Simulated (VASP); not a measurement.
# WAu in VASP: notebook, part 2 of 3

VASP 6.6.1. Earlier steps stand in the parts before.

### Step 3. Relaxation of cell and atoms, BLYP+D4

File INCAR:

```
SYSTEM = WAu
AGGAC = 1.0 ; AGGAX = 1.0
ALDAC = 0.0 ; ALDAX = 1.0
ALGO = Normal ; EDIFF = 1E-7
EDIFFG = -0.01 ; ENCUT = 500
GGA = B5 ; GGA_COMPAT = .False.
IBRION = 2 ; ISIF = 3
ISMEAR = -1 ; IVDW = 13
LASPH = .True. ; LCHARG = .False.
LREAL = .False. ; LWAVE = .False.
NELM = 120 ; NELMIN = 4
NSW = 60 ; PREC = Accurate
SIGMA = 0.05 ; VDW_A1 = 0.44488865
VDW_A2 = 4.0933009 ; VDW_S6 = 1.0
VDW_S8 = 2.34076671
```

File KPOINTS:

```
k-points
0
Gamma
  8 8 8
  0 0 0
```

File POSCAR:

```
WAu
1.0
    0.0000000000      2.7479792600      2.7479792600
    2.7479792600      0.0000000000      2.7479792600
    2.7479792600      2.7479792600      0.0000000000
W Au
1 1
Direct
    0.0000000000      0.0000000000      0.0000000000
    0.7500000000      0.7500000000      0.7500000000
```

Potentials or basis: VASP PAW PBE potentials, release 64 (W_sv, Au).

The run is started by

```bash
cat potpaw_PBE.64/W_sv/POTCAR potpaw_PBE.64/Au/POTCAR > POTCAR
mpirun -np 1 vasp_std > vasp.out
```

OUTCAR:

```text
SYSTEM = WAu
   EDIFF = 1E-7
   EDIFFG = -0.01
   ENCUT = 500
   GGA = B5
   IBRION = 2
   ISIF = 3
   ISMEAR = -1
   IVDW = 13
   LASPH = .True.
   LREAL = .False.
   NELM = 120
   NELMIN = 4
   NSW = 60
   PREC = Accurate

 ion  position               nearest neighbor table
   1  0.000  0.000  0.000-   2 2.38   2 2.38   2 2.38   2 2.38
   2  0.750  0.750  0.750-   1 2.38   1 2.38   1 2.38   1 2.38

  LATTYP: Found a face centered cubic cell.
 ALAT       =     5.4959585200

  Lattice vectors:

 A1 = (   0.0000000000,   2.7479792600,   2.7479792600)
 A2 = (   2.7479792600,   0.0000000000,   2.7479792600)
 A3 = (   2.7479792600,   2.7479792600,   0.0000000000)

Analysis of symmetry for initial positions (statically):
=====================================================================
 Subroutine PRICEL returns:
 Original cell was already a primitive cell.

 Routine SETGRP: Setting up the symmetry group for a
 face centered cubic supercell.

 Subroutine GETGRP returns: Found 24 space group operations
 (whereof 24 operations were pure point group operations)
 out of a pool of 48 trial point group operations.

The static configuration has the point symmetry T_d .

Analysis of symmetry for dynamics (positions and initial velocities):
=====================================================================
 Subroutine PRICEL returns:
 Original cell was already a primitive cell.

 Routine SETGRP: Setting up the symmetry group for a
 face centered cubic supercell.

 Subroutine GETGRP returns: Found 24 space group operations
 (whereof 24 operations were pure point group operations)
 out of a pool of 48 trial point group operations.

The dynamic configuration has the point symmetry T_d .

 Subroutine INISYM returns: Found 24 space group operations
 (whereof 24 operations are pure point group operations),
 and found     1 'primitive' translations

----------------------------------------------------------------------------------------

[... 82 lines left out ...]
 SYSTEM =  WAu
   PREC   = accura    normal or accurate (medium, high low for compatibility)
   ISTART =      0    job   : 0-new  1-cont  2-samecut
   ICHARG =      2    charge: 1-file 2-atom 10-const
   ISPIN  =      1    spin polarized calculation?
   LNONCOLLINEAR =      F non collinear calculations
   LSORBIT =      F    spin-orbit coupling
   LASPH  =      T    aspherical Exc in radial PAW
   ENCUT  =  500.0 eV  36.75 Ry    6.06 a.u.   7.09  7.09  7.09*2*pi/ulx,y,z
   NELM   =    120;   NELMIN=  4; NELMDL= -5     # of ELM steps
   EDIFF  = 0.1E-06   stopping-criterion for ELM
   LREAL  =      F    real-space projection
   EDIFFG = -.1E-01   stopping-criterion for IOM
   NSW    =     60    number of steps for IOM
   IBRION =      2    ionic relax: 0-MD 1-quasi-New 2-CG
   NFREE  =      1    steps in history (QN), initial steepest desc. (CG)
   ISIF   =      3    stress and relaxation
   ISYM   =      2    0-nonsym 1-usesym 2-fastsym
   POTIM  = 0.5000    time-step for ionic-motion
   TEBEG  =    0.0;   TEEND  =   0.0 temperature during run
   PSTRESS=    0.0 pullay stress
   NELECT =      25.0000    total number of electrons
   NUPDOWN=      -1.0000    fix difference up-down
   EMIN   =  10.00;   EMAX   =-10.00  energy-range for DOS
   EFERMI =   0.00;   METHOD = LEGACY
   ISMEAR =    -1;   SIGMA  =   0.05  broadening in eV -4-tet -1-fermi 0-gaus
   EFERMI_NEDOS =   21; number of points for ismear=-14 and -15
   IALGO  =     38    algorithm
   IMIX   =      4    mixing-type and parameters
     AMIX     =   0.40;   BMIX     =  1.00
     AMIX_MAG =   1.60;   BMIX_MAG =  1.00
  volume/ion in A,a.u.               =      20.75       140.04
  Fermi-wavevector in a.u.,A,eV,Ry     =   1.382605  2.612744 26.008842  1.911596
  Thomas-Fermi vector in A             =   2.507280
   LORBIT       =      0    0 simple, 1 ext, 2 COOP (PROOUT), +10 PAW based schemes
   GGA     = B5    functional components
   LHFCALC =     F    Hartree Fock is set to
   AEXX    =    0.0000 exact exchange contribution
   IVDW    =    13    specifies the selected vdW correction
   LEPSILON=     F    determine dielectric tensor
   LRPA    =     F    only Hartree local field effects (RPA)
 conjugate gradient relaxation of ions
 non-spin polarized calculation
  energy-cutoff  :      500.00
  volume of cell :       41.50
 maximum number of plane-waves:      1067
   NGX = 15   NGY = 15   NGZ = 15

--------------------------------------- Ionic step        1  -------------------------------------------

 number of electron      24.9999999 magnetization

 Free energy of the ion-electron system (eV)
  ---------------------------------------------------
  ext. energy  EPLUGINS =         0.00000000
  ---------------------------------------------------
  free energy    TOTEN  =        -9.58106654 eV

  energy without entropy =       -9.56521179  energy(sigma->0) =       -9.57313916

------------------------ aborting loop because EDIFF is reached ----------------------------------------

  DFT-D4 for vdW energy calculation

  Edisp (eV):   -2.47239
[... 1081 lines left out ...]
--------------------------------------- Ionic step        5  -------------------------------------------

 number of electron      24.9999998 magnetization

 Free energy of the ion-electron system (eV)
  ---------------------------------------------------
  ext. energy  EPLUGINS =         0.00000000
  ---------------------------------------------------
  free energy    TOTEN  =       -10.63858179 eV

  energy without entropy =      -10.61950878  energy(sigma->0) =      -10.62904528

 E-fermi :   6.1941     XC(G=0): -10.0145

 val. band max:        6.1760351493   @ k =   0.5000   0.2500   0.0000
 cond. band min:       6.2250929018   @ k =   0.3750   0.2500   0.0000
 fundamental gap:      0.0490577525
 Fermi energy:         6.1941042844
[... 489 lines left out ...]
  FREE ENERGIE OF THE ION-ELECTRON SYSTEM (eV)
  ---------------------------------------------------
  free  energy   TOTEN  =       -12.7287935964 eV

  energy  without entropy=      -12.7097205807  energy(sigma->0) =      -12.71925709

 reached required accuracy - stopping structural energy minimisation
```

OSZICAR:

```text
N       E                     dE             d eps       ncg     rms          rms(c)
DAV:   1     0.185941098165E+03    0.18594E+03   -0.13069E+04   928   0.154E+03
DAV:   2    -0.686258199651E+01   -0.19280E+03   -0.19063E+03  1160   0.398E+02
DAV:   3    -0.108677371454E+02   -0.40052E+01   -0.39779E+01  1072   0.578E+01
[... 57 lines left out ...]
DAV:   4    -0.106385706708E+02    0.12123E-04   -0.18550E-04   976   0.117E-01    0.101E-01
DAV:   5    -0.106385831783E+02   -0.12507E-04   -0.10193E-04   976   0.862E-02    0.911E-03
DAV:   6    -0.106385822751E+02    0.90323E-06   -0.32568E-06  1272   0.145E-02    0.704E-03
DAV:   7    -0.106385817891E+02    0.48598E-06   -0.36669E-06  1056   0.114E-02    0.651E-04
DAV:   8    -0.106385817910E+02   -0.19072E-08   -0.68802E-08   504   0.215E-03
   5 F= -.12728794E+02 E0= -.12719257E+02  d E =-.675339E+00
```

It took 2.2 min on 1 thread of Intel Xeon (Emerald Rapids), shared host; peak memory 0.17 GiB.

What came out:

* Free energy: -12.7288 eV
* Relaxed volume: 24.58 Å³/atom
* Relaxed cell: a = 4.112 Å, b = 4.112 Å, c = 4.112 Å, α = 60.00°, β = 60.00°, γ = 60.00°
* Space group after relaxing (to 0.1 Å): F-43m (No. 216)
* Pressure after relaxing: 0.0 GPa
* Band gap on the k mesh: zero (an odd number of electrons rules out a gap without spin polarisation)
* Dispersion energy per atom: -1.045 eV

Final structure:
```
W Au
1.0
     0.00000    2.90754    2.90754
     2.90754    0.00000    2.90754
     2.90754    2.90754    0.00000
W Au
1 1
Direct
  0.00000 0.00000 0.00000
  0.75000 0.75000 0.75000
```

Caveat: the volume moved by over 15 % at a fixed basis, so the end points are rough; the dispersion term is far too large for a dense solid, which distorts pressure and volume; the PAW data sets were made with another functional, which shifts forces and pressure a little; spin-orbit coupling is left out, which moves the levels of the heavy elements.

### Step 4. Single point, PBE

File INCAR:

```
SYSTEM = WAu
  PREC = Accurate
  ENCUT = 500
  EDIFF = 1E-6
  ISMEAR = 0
  SIGMA = 0.023
  LREAL = .FALSE.
  LASPH = .TRUE.
  NELM = 120
  ALGO = Normal
  ISIF = 2
  LWAVE = .FALSE.
  LCHARG = .TRUE.
  GGA = PE
  LELF = .TRUE.
  LVHAR = .TRUE.
  NBANDS = 20
  GGA_COMPAT = .FALSE.
```

File KPOINTS:

```
Automatic mesh
0
G
  8 8 8
  0 0 0
```

POSCAR is that of step 3.

The run is started by

```bash
cat potpaw_PBE.64/W_sv/POTCAR potpaw_PBE.64/Au/POTCAR > POTCAR
mpirun -np 1 vasp_std > vasp.out
```

Run time: 22 s. Hardware: 1 thread of Intel Xeon 8481C, shared host; peak memory 0.17 GiB.

Results (log left out):

| Property | Result |
| --- | --- |
| Free energy | -11.6352 eV |
| Pressure | 33.1 GPa |
| Band gap on the k mesh | zero (an odd number of electrons rules out a gap without spin polarisation) |

Levels at points of the mesh, in eV from the Fermi level:
```csv
k point,band 11,band 12,band 13,band 14,band 15,band 16
"(0.00, 0.00, 0.00)",-0.82,-0.82,-0.82,2.17,2.17,9.24
"(0.50, 0.00, 0.00)",-2.17,-0.18,-0.18,1.86,1.86,2.65
"(0.50, 0.50, 0.00)",-3.16,0.42,1.51,2.02,2.02,3.71
```

Caveat: the cell stands under pressure; spin-orbit coupling is left out, which moves the levels of the heavy elements.

(Part 2 of 3 ends here.)

The gap in the log of VASP goes by the Fermi energy; the results here count the filled bands.